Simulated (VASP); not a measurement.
# WSe2 (P6_3/mmc) in VASP: further runs, part 2 of 2

VASP 6.6.1. Earlier steps stand in the parts before.

**5. Single point, PBE (uniaxial strain along c: +2.0 %, then relaxed in part)**

The input, INCAR:

```
SYSTEM = WSe2
PREC = Accurate
ENCUT = 520
EDIFF = 1E-6
ISMEAR = 0
SIGMA = 0.02
LREAL = .FALSE.
LASPH = .TRUE.
NELM = 80
ALGO = Normal
ISIF = 2
LWAVE = .FALSE.
LCHARG = .FALSE.
GGA = PE
NBANDS = 35
```

The input, KPOINTS:

```
regular mesh
0
G
  12 12 2
  0 0 0
```

The input, POSCAR:

```
WSe2
1.0
    3.3206014846      0.0000000000      0.0000000000
   -1.6603007423      2.8757252415      0.0000000000
    0.0000000000      0.0000000000     15.3447035964
W Se
2 4
Direct
    0.6666666619      0.3333333381      0.7500000000
    0.3333333381      0.6666666619      0.2500000000
    0.3333333286      0.6666666714      0.8593691318
    0.6666666714      0.3333333286      0.3593691318
    0.3333333286      0.6666666714      0.6406308682
    0.6666666714      0.3333333286      0.1406308682
```

Potentials or basis: VASP PAW PBE potentials, release 64 (W_sv, Se).

On the command line:

```
$ cat potpaw_PBE.64/W_sv/POTCAR potpaw_PBE.64/Se/POTCAR > POTCAR
$ mpirun -np 1 vasp_std > vasp.out
```

OUTCAR:

```text
SYSTEM = WSe2
   PREC = Accurate
   ENCUT = 520
   EDIFF = 1E-6
   ISMEAR = 0
   LREAL = .FALSE.
   LASPH = .TRUE.
   NELM = 80
   ISIF = 2
   GGA = PE

 ion  position               nearest neighbor table
   1  0.667  0.333  0.750-   3 2.55   5 2.55   3 2.55   5 2.55   3 2.55   5 2.55
   2  0.333  0.667  0.250-   4 2.55   6 2.55   4 2.55   6 2.55   4 2.55   6 2.55
   3  0.333  0.667  0.859-   1 2.55   1 2.55   1 2.55
   4  0.667  0.333  0.359-   2 2.55   2 2.55   2 2.55
   5  0.333  0.667  0.641-   1 2.55   1 2.55   1 2.55
   6  0.667  0.333  0.141-   2 2.55   2 2.55   2 2.55

  LATTYP: Found a hexagonal cell.
 ALAT       =     3.3206014846
 C/A-ratio  =     4.6210614756

  Lattice vectors:

 A1 = (   3.3206014846,   0.0000000000,   0.0000000000)
 A2 = (  -1.6603007423,   2.8757252415,   0.0000000000)
 A3 = (   0.0000000000,   0.0000000000,  15.3447035964)

Analysis of symmetry for initial positions (statically):
=====================================================================
 Subroutine PRICEL returns:
 Original cell was already a primitive cell.

 Routine SETGRP: Setting up the symmetry group for a
 hexagonal supercell.

 Subroutine GETGRP returns: Found 24 space group operations
 (whereof 12 operations were pure point group operations)
 out of a pool of 24 trial point group operations.

The static configuration has the point symmetry D_3d.
 The point group associated with its full space group is D_6h.

Analysis of symmetry for dynamics (positions and initial velocities):
=====================================================================
 Subroutine PRICEL returns:
 Original cell was already a primitive cell.

 Routine SETGRP: Setting up the symmetry group for a
 hexagonal supercell.

 Subroutine GETGRP returns: Found 24 space group operations
 (whereof 12 operations were pure point group operations)
 out of a pool of 24 trial point group operations.

The dynamic configuration has the point symmetry D_3d.
 The point group associated with its full space group is D_6h.

 Subroutine INISYM returns: Found 24 space group operations
 (whereof 12 operations are pure point group operations),
 and found     1 'primitive' translations

----------------------------------------------------------------------------------------

                                     Primitive cell

  volume of cell :     146.5287

  direct lattice vectors                    reciprocal lattice vectors
     3.320601485  0.000000000  0.000000000     0.301150260  0.173869184  0.000000000
    -1.660300742  2.875725242  0.000000000     0.000000000  0.347738367  0.000000000
     0.000000000  0.000000000 15.344703596     0.000000000  0.000000000  0.065169066

  length of vectors
     3.320601485  3.320601485 15.344703596     0.347738367  0.347738367  0.065169066

  position of ions in fractional coordinates (direct lattice)
     0.666666662  0.333333338  0.750000000
     0.333333338  0.666666662  0.250000000
     0.333333329  0.666666671  0.859369132
     0.666666671  0.333333329  0.359369132
     0.333333329  0.666666671  0.640630868
     0.666666671  0.333333329  0.140630868

  ion indices of the primitive-cell ions
   primitive index   ion index
                 1           1
                 2           2
                 3           3
[... 34 lines left out ...]
  0.166667  0.000000  0.000000      6.000000
  0.250000  0.000000  0.000000      6.000000
  0.333333  0.000000  0.000000      6.000000
  0.416667  0.000000  0.000000      6.000000
[... 16 lines left out ...]
  0.250000  0.000000  0.500000      6.000000
  0.333333  0.000000  0.500000      6.000000
 [... further k-points ...]
   k-points           NKPTS =     38   k-points in BZ     NKDIM =     38   number of bands    NBANDS=     35
   number of dos      NEDOS =    301   number of ions     NIONS =      6
   total plane-waves  NPLWV =  94080
   dimension x,y,z NGX =    28 NGY =   28 NGZ =  120
   dimension x,y,z NGXF=    56 NGYF=   56 NGZF=  240
   ions per type =               2   4
   NGX,Y,Z   is equivalent  to a cutoff of  14.02, 14.02, 13.00 a.u.
   NGXF,Y,Z  is equivalent  to a cutoff of  28.04, 28.04, 26.00 a.u.
 SYSTEM =  WSe2
   PREC   = accura    normal or accurate (medium, high low for compatibility)
   ISTART =      0    job   : 0-new  1-cont  2-samecut
   ICHARG =      2    charge: 1-file 2-atom 10-const
   ISPIN  =      1    spin polarized calculation?
   LNONCOLLINEAR =      F non collinear calculations
   LSORBIT =      F    spin-orbit coupling
   LASPH  =      T    aspherical Exc in radial PAW
   ENCUT  =  520.0 eV  38.22 Ry    6.18 a.u.   6.17  6.17 28.53*2*pi/ulx,y,z
   NELM   =     80;   NELMIN=  2; NELMDL= -5     # of ELM steps
   EDIFF  = 0.1E-05   stopping-criterion for ELM
   LREAL  =      F    real-space projection
   EDIFFG = 0.1E-04   stopping-criterion for IOM
   NSW    =      0    number of steps for IOM
   IBRION =     -1    ionic relax: 0-MD 1-quasi-New 2-CG
   NFREE  =      0    steps in history (QN), initial steepest desc. (CG)
   ISIF   =      2    stress and relaxation
   ISYM   =      2    0-nonsym 1-usesym 2-fastsym
   POTIM  = 0.5000    time-step for ionic-motion
   TEBEG  =    0.0;   TEEND  =   0.0 temperature during run
   PSTRESS=    0.0 pullay stress
   NELECT =      52.0000    total number of electrons
   NUPDOWN=      -1.0000    fix difference up-down
   EMIN   =  10.00;   EMAX   =-10.00  energy-range for DOS
   EFERMI =   0.00;   METHOD = LEGACY
   ISMEAR =     0;   SIGMA  =   0.02  broadening in eV -4-tet -1-fermi 0-gaus
   EFERMI_NEDOS =   21; number of points for ismear=-14 and -15
   IALGO  =     38    algorithm
   IMIX   =      4    mixing-type and parameters
     AMIX     =   0.40;   BMIX     =  1.00
     AMIX_MAG =   1.60;   BMIX_MAG =  1.00
  volume/ion in A,a.u.               =      24.42       164.80
  Fermi-wavevector in a.u.,A,eV,Ry     =   1.159049  2.190285 18.277987  1.343394
  Thomas-Fermi vector in A             =   2.295645
   LORBIT       =      0    0 simple, 1 ext, 2 COOP (PROOUT), +10 PAW based schemes
   GGA     = PE    functional components
   LHFCALC =     F    Hartree Fock is set to
   AEXX    =    0.0000 exact exchange contribution
   IVDW    =     0    specifies the selected vdW correction
   LEPSILON=     F    determine dielectric tensor
   LRPA    =     F    only Hartree local field effects (RPA)
 non-spin polarized calculation
 Gauss-broadening in eV      SIGMA  =   0.02
  energy-cutoff  :      520.00
  volume of cell :      146.53
 maximum number of plane-waves:      3982
 NGX is ok and might be reduce to    28

 number of electron      52.0000000 magnetization

 Free energy of the ion-electron system (eV)
  ---------------------------------------------------
  ext. energy  EPLUGINS =         0.00000000
  ---------------------------------------------------
  free energy    TOTEN  =       -43.25652369 eV

  energy without entropy =      -43.25652369  energy(sigma->0) =      -43.25652369

 E-fermi :   4.3430     XC(G=0):  -9.4756

 val. band max:        4.1026885540   @ k =   0.3333   0.3333   0.0000
 cond. band min:       5.5864702037   @ k =   0.1667   0.1667   0.0000
 fundamental gap:      1.4837816498
 Fermi energy:         4.3429502538

 k-point     1 :       0.0000    0.0000    0.0000
  band No.  band energies     occupation
      1     -69.9983      2.00000
      2     -69.9983      2.00000
      3     -34.2172      2.00000
      4     -34.2172      2.00000
      5     -34.1156      2.00000
      6     -34.1156      2.00000
[... 901 lines left out ...]
     34       8.2353      0.00000
     35      10.0140      0.00000

 [... further k-points ...]

------------------------ aborting loop because EDIFF is reached ----------------------------------------

  FORCE on cell =-STRESS in cart. coord.  units (eV):
  Direction    XX          YY          ZZ          XY          YZ          ZX
  --------------------------------------------------------------------------------------
  -------------------------------------------------------------------------------------
  Total        0.1999070      0.1999070      0.2804606      0.0000000     -0.0000000      0.0000000
  in kB        2.1858278      2.1858278      3.0666193      0.0000000     -0.0000000      0.0000000
  external PRESSURE =       2.4794250 kB  Pullay stress =       0.0000000 kB

 VOLUME and BASIS-vectors are now :
 -----------------------------------------------------------------------------
  energy-cutoff  :      520.00
  volume of cell :      146.53
      direct lattice vectors                 reciprocal lattice vectors
     3.320601485  0.000000000  0.000000000     0.301150260  0.173869184  0.000000000
    -1.660300742  2.875725242  0.000000000     0.000000000  0.347738367  0.000000000
     0.000000000  0.000000000 15.344703596     0.000000000  0.000000000  0.065169066

 POSITION                                       TOTAL-FORCE (eV/Angst)
 -----------------------------------------------------------------------------------
      1.66030      0.95858     11.50853         0.000000      0.000000      0.000000
      0.00000      1.91715      3.83618        -0.000000      0.000000      0.000000
     -0.00000      1.91715     13.18676         0.000000     -0.000000      0.045221
      1.66030      0.95858      5.51441        -0.000000      0.000000      0.045221
     -0.00000      1.91715      9.83029         0.000000     -0.000000     -0.045221
      1.66030      0.95858      2.15794        -0.000000      0.000000     -0.045221
 -----------------------------------------------------------------------------------
    total drift:                               -0.000035      0.000020     -0.000011

  FREE ENERGIE OF THE ION-ELECTRON SYSTEM (eV)
  ---------------------------------------------------
  free  energy   TOTEN  =       -43.2565236942 eV

  energy  without entropy=      -43.2565236942  energy(sigma->0) =      -43.25652369
```

OSZICAR:

```text
N       E                     dE             d eps       ncg     rms          rms(c)
DAV:   1     0.493458998344E+03    0.49346E+03   -0.27621E+04  2964   0.140E+03
DAV:   2    -0.138114011514E+02   -0.50727E+03   -0.48997E+03  3149   0.371E+02
DAV:   3    -0.445303484674E+02   -0.30719E+02   -0.30274E+02  3300   0.873E+01
DAV:   4    -0.452800475769E+02   -0.74970E+00   -0.74515E+00  3258   0.140E+01
DAV:   5    -0.452937710254E+02   -0.13723E-01   -0.13700E-01  3263   0.200E+00    0.285E+01
DAV:   6    -0.436843830277E+02    0.16094E+01   -0.65574E+00  3026   0.166E+01    0.990E+00
DAV:   7    -0.434329284205E+02    0.25145E+00   -0.28448E+00  2931   0.821E+00    0.551E+00
DAV:   8    -0.432554646570E+02    0.17746E+00   -0.37034E-01  3019   0.420E+00    0.119E+00
DAV:   9    -0.432571357736E+02   -0.16711E-02   -0.59057E-02  3131   0.116E+00    0.860E-01
DAV:  10    -0.432564159611E+02    0.71981E-03   -0.11606E-02  2990   0.735E-01    0.136E-01
DAV:  11    -0.432564438135E+02   -0.27852E-04   -0.14744E-03  2923   0.241E-01    0.147E-01
DAV:  12    -0.432564549841E+02   -0.11171E-04   -0.74638E-05  3143   0.468E-02    0.853E-02
DAV:  13    -0.432565171243E+02   -0.62140E-04   -0.69328E-05  2790   0.427E-02    0.800E-03
DAV:  14    -0.432565228516E+02   -0.57273E-05   -0.91079E-06  2911   0.130E-02    0.772E-03
DAV:  15    -0.432565236942E+02   -0.84257E-06   -0.12197E-06  2286   0.614E-03
   1 F= -.43256524E+02 E0= -.43256524E+02  d E =-.165664E-66
```

Run time: 2.3 min. Hardware: 1 thread of Intel Xeon 6975P-C (Granite Rapids), shared host; peak memory 0.36 GiB.

Results:

- Free energy: -43.2565 eV
- Pressure: 0.2 GPa
- Largest force: 0.045 eV/Å
- Band gap on the k mesh: 1.48 eV (least direct gap 1.53 eV)

Forces on the atoms (eV/Å):
```
W    0.000  0.000  0.000
W    0.000  0.000  0.000
Se   0.000  0.000  0.045
Se   0.000  0.000  0.045
Se   0.000  0.000 -0.045
Se   0.000  0.000 -0.045
```

Levels at points of the mesh, in eV from the valence-band top:
```
           k point  band 24  band 25  band 26  band 27  band 28  band 29
(0.00, 0.00, 0.00)    -1.25    -0.54    -0.11     2.88     2.88     2.88
(0.50, 0.00, 0.00)    -0.99    -0.98    -0.96     2.32     2.33     2.65
(0.00, 0.00, 0.50)    -1.25    -0.28    -0.28     2.88     2.88     2.88
(0.50, 0.00, 0.50)    -1.00    -0.97    -0.97     2.33     2.33     2.69
```

Caveat: the cell differs from its parent crystal (uniaxial strain along c: +2.0 %, then relaxed in part); spin-orbit coupling is left out, which moves the levels of the heavy elements; this functional lacks dispersion, which binds layers or chains, so the pressure and a relaxed spacing across them are unreliable.

**6. Single point, PBE (uniaxial strain along c: +3.0 %, then relaxed in part)**

The input, INCAR:

```
ALGO = Normal ; EDIFF = 1E-7
ENCUT = 520 ; GGA = PE
ISIF = 2 ; ISMEAR = 0
LASPH = T ; LCHARG = F
LREAL = F ; LWAVE = F
NBANDS = 35 ; NELM = 60
PREC = Accurate ; SIGMA = 0.02
```

The input, KPOINTS:

```
k-points
0
Gamma
  12 12 2
```

The input, POSCAR:

```
WSe2
1.0
    3.3206105747      0.0000000000      0.0000000000
   -1.6603052873      2.8757331137      0.0000000000
    0.0000000000      0.0000000000     15.4951418670
W Se
2 4
Direct
    0.6666666361      0.3333333639      0.7500000000
    0.3333333639      0.6666666361      0.2500000000
    0.3333333029      0.6666666971      0.8583129530
    0.6666666971      0.3333333029      0.3583129530
    0.3333333029      0.6666666971      0.6416870470
    0.6666666971      0.3333333029      0.1416870470
```

Potentials or basis: VASP PAW PBE potentials, release 64 (W_sv, Se).

On the command line:

```
$ cat potpaw_PBE.64/W_sv/POTCAR potpaw_PBE.64/Se/POTCAR > POTCAR
$ mpirun -np 1 vasp_std > vasp.out
```

OUTCAR:

```text
EDIFF = 1E-7
   ENCUT = 520
   GGA = PE
   ISIF = 2
   ISMEAR = 0
   LASPH = T
   LREAL = F
   NELM = 60
   PREC = Accurate

 ion  position               nearest neighbor table
   1  0.667  0.333  0.750-   3 2.55   5 2.55   3 2.55   5 2.55   3 2.55   5 2.55
   2  0.333  0.667  0.250-   4 2.55   6 2.55   4 2.55   6 2.55   4 2.55   6 2.55
   3  0.333  0.667  0.858-   1 2.55   1 2.55   1 2.55
   4  0.667  0.333  0.358-   2 2.55   2 2.55   2 2.55
   5  0.333  0.667  0.642-   1 2.55   1 2.55   1 2.55
   6  0.667  0.333  0.142-   2 2.55   2 2.55   2 2.55

  LATTYP: Found a hexagonal cell.
 ALAT       =     3.3206105747
 C/A-ratio  =     4.6663532258

  Lattice vectors:

 A1 = (   3.3206105747,   0.0000000000,   0.0000000000)
 A2 = (  -1.6603052873,   2.8757331137,   0.0000000000)
 A3 = (   0.0000000000,   0.0000000000,  15.4951418670)

Analysis of symmetry for initial positions (statically):
=====================================================================
 Subroutine PRICEL returns:
[... 185 lines left out ...]
 cond. band min:       5.5082343320   @ k =   0.1667   0.1667   0.0000
 fundamental gap:      1.4962613402
 Fermi energy:         4.2115234443

 k-point     1 :       0.0000    0.0000    0.0000
  band No.  band energies     occupation
      1     -70.0873      2.00000
      2     -70.0873      2.00000
      3     -34.3062      2.00000
      4     -34.3062      2.00000
      5     -34.2045      2.00000
      6     -34.2045      2.00000
[... 901 lines left out ...]
     34       8.1464      0.00000
     35       9.9242      0.00000

 [... further k-points ...]

------------------------ aborting loop because EDIFF is reached ----------------------------------------

  FORCE on cell =-STRESS in cart. coord.  units (eV):
  Direction    XX          YY          ZZ          XY          YZ          ZX
  --------------------------------------------------------------------------------------
  -------------------------------------------------------------------------------------
  Total        0.1916930      0.1916930      0.2550586      0.0000000      0.0000000     -0.0000000
  in kB        2.0756535      2.0756535      2.7617758      0.0000000      0.0000000     -0.0000000
  external PRESSURE =       2.3043609 kB  Pullay stress =       0.0000000 kB

 VOLUME and BASIS-vectors are now :
 -----------------------------------------------------------------------------
  energy-cutoff  :      520.00
  volume of cell :      147.97
      direct lattice vectors                 reciprocal lattice vectors
     3.320610575  0.000000000  0.000000000     0.301149435  0.173868708  0.000000000
    -1.660305287  2.875733114  0.000000000     0.000000000  0.347737415  0.000000000
     0.000000000  0.000000000 15.495141867     0.000000000  0.000000000  0.064536357

 POSITION                                       TOTAL-FORCE (eV/Angst)
 -----------------------------------------------------------------------------------
      1.66031      0.95858     11.62136         0.000000      0.000000      0.000000
      0.00000      1.91716      3.87379        -0.000000     -0.000000      0.000000
     -0.00000      1.91716     13.29968        -0.000000      0.000000      0.043803
      1.66031      0.95858      5.55211        -0.000000     -0.000000      0.043803
     -0.00000      1.91716      9.94303        -0.000000     -0.000000     -0.043803
      1.66031      0.95858      2.19546        -0.000000     -0.000000     -0.043803
 -----------------------------------------------------------------------------------
    total drift:                               -0.000226      0.000131     -0.000073

  FREE ENERGIE OF THE ION-ELECTRON SYSTEM (eV)
  ---------------------------------------------------
  free  energy   TOTEN  =       -43.2564836879 eV

  energy  without entropy=      -43.2564836879  energy(sigma->0) =      -43.25648369
```

stdout:

```text
POSCAR found type information on POSCAR W Se
 POSCAR found :  2 types and       6 ions
 scaLAPACK will be used
 LDA part: xc-table for (Slater+PW92), standard interpolation
 POSCAR, INCAR and KPOINTS ok, starting setup
 FFT: planning ... GRIDC
 FFT: planning ... GRID_SOFT
 FFT: planning ... GRID
 WAVECAR not read
 entering main loop
```

Run time: 2 min. Hardware: 1 thread of Intel Xeon 6975P-C (Granite Rapids), shared host; peak memory 0.37 GiB.

What came out:

| Quantity | Value |
| --- | --- |
| Free energy | -43.2565 eV |
| Pressure | 0.2 GPa |
| Largest force | 0.044 eV/Å |
| Band gap on the k mesh | 1.50 eV (least direct gap 1.53 eV) |

Forces in eV/Å, atoms in the order of the input:
```
W    0.000  0.000  0.000
W    0.000  0.000  0.000
Se   0.000  0.000  0.044
Se   0.000  0.000  0.044
Se   0.000  0.000 -0.044
Se   0.000  0.000 -0.044
```

Caveat: the cell differs from its parent crystal (uniaxial strain along c: +3.0 %, then relaxed in part); spin-orbit coupling is left out, which moves the levels of the heavy elements; this functional lacks dispersion, which binds layers or chains, so the pressure and a relaxed spacing across them are unreliable.

**7. Summary**

```csv
task,cell,cutoff (eV),gap on the mesh (eV),pressure (GPa),largest force (eV/Å)
relaxation of cell and atoms,"relaxed to 5 GPa from a = 3.212, b = 3.212, c = 12.865 Å, angles 90.0, 90.0, 120.0°, 6 atoms, atomic positions A",600,0.84,5.0,-
single point,"a = 3.304, b = 3.304, c = 15.345 Å, angles 90.0, 90.0, 120.0°, 6 atoms, atomic positions B",520,1.41,0.1,0.13
single point,"a = 3.296, b = 3.296, c = 15.495 Å, angles 90.0, 90.0, 120.0°, 6 atoms, atomic positions C",520,1.42,0.6,0.08
single point,"a = 3.321, b = 3.321, c = 15.345 Å, angles 90.0, 90.0, 120.0°, 6 atoms, atomic positions C",520,1.48,0.2,0.05
single point,"a = 3.321, b = 3.321, c = 15.495 Å, angles 90.0, 90.0, 120.0°, 6 atoms, atomic positions D",520,1.50,0.2,0.04
```

Alike in all rows: level PBE; potentials or basis VASP PAW PBE potentials, release 64 (W_sv, Se); no spin polarisation; k mesh 12 × 12 × 2; smearing gaussian 0.02 eV.

Caveats: spin-orbit coupling is left out, which moves the levels of the heavy elements; this functional lacks dispersion, which binds layers or chains, so the pressure and a relaxed spacing across them are unreliable; the cell is relaxed towards a set pressure, so the run minimises the enthalpy, not the energy (at least some runs).

Absolute energies hang on the potentials; compare differences alone.
